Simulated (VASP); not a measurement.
Runs of VASP 6.6.1 on ReP. The structure is that of space group Fm-3m (No. 225), or close to it. The cells are those of the table. 

```tsv
spin	cell	gap on the mesh (eV)	pressure (GPa)
off	a = 3.414 Å, angles 60.0°, 2 atoms	none	(a)
off	a = 3.476 Å, angles 60.0°, 2 atoms	none	0.9
non-collinear, zero start, SOC	a = 3.476 Å, angles 60.0°, 2 atoms	-	2.3
off	a = 3.512 Å, angles 60.0°, 2 atoms	none	-5.6
```

Alike in all rows: task single point; level PBE; potentials or basis VASP PAW PBE potentials, release 64 (Re, P); k mesh 12 × 12 × 12; cutoff (eV) 600; smearing gaussian 0.05 eV.

Problem. Fill in the values left out.

Solution. (a) 14.8.

Caveats: spin-orbit coupling is left out, which moves the levels of the heavy elements (at least some runs); the cell stands under pressure (at least some runs); the cell stands under tension (at least some runs).

A k mesh can miss the band edges, and rows without SOC leave out spin-orbit coupling on Re.

A gap of «none» marks levels without a gap at the run's occupations.

Wall time of the runs with 2 atoms in the input: PBE single point (3 runs), 59 to 63 s each; PBE single point with spin-orbit coupling, 4.7 min. They ran on one MPI rank of Intel Xeon 8259CL. The times give a sense of scale, and aren't a controlled comparison. The hosts were shared with other jobs.
